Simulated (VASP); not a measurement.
Wanted: the native input for a VASP 6.6.1 run.

* Task: single point
* Functional: PBE
* Potentials or basis: VASP PAW PBE potentials, release 64 (Ni)
* Cutoff: 520 eV
* k mesh: 21 × 21 × 21
* Occupations: fermi-dirac, width 0.1 eV
* Spin: collinear spin, ferromagnetic start
* Starting moments: [1.0] μB
* Dipole correction: no
* Further INCAR settings: ALGO = Normal; EDIFF = 1e-06; NBANDS = 15

The structure of Ni lies in POSCAR:

```
Ni
1.0
    0.0000000000      1.7602627090      1.7602627090
    1.7602627090      0.0000000000      1.7602627090
    1.7602627090      1.7602627090      0.0000000000
Ni
1
Direct
    0.0000000000      0.0000000000      0.0000000000
```

One way to write it, as run:

INCAR

```
SYSTEM = Ni
ALGO = Normal
EDIFF = 1E-6
ENCUT = 520
GGA = PE
ISIF = 2
ISMEAR = -1
ISPIN = 2
LASPH = .TRUE.
LCHARG = .TRUE.
LELF = .TRUE.
LMAXMIX = 4
LORBIT = 11
LREAL = .FALSE.
LVHAR = .TRUE.
LWAVE = .FALSE.
MAGMOM = 1
NBANDS = 15
NELM = 150
PREC = Accurate
SIGMA = 0.1
```

KPOINTS

```
k-points
0
G
  21 21 21
  0 0 0
```

Potentials or basis: VASP PAW PBE potentials, release 64 (Ni).

Launch:

```console
$ cat potpaw_PBE.64/Ni/POTCAR > POTCAR
$ mpirun -np 1 vasp_std > vasp.out
```

It gave:

The pressure is -0.1 GPa. The net moment is 0.61 μB per cell, the site moments are Ni +0.62 μB and the valence electrons inside the program's atomic spheres are Ni 9.30.

Wall time 2.1 min on 1 thread of Oxide Virtual Turin-like Processor, with other jobs on the host, peak memory 0.15 GiB.
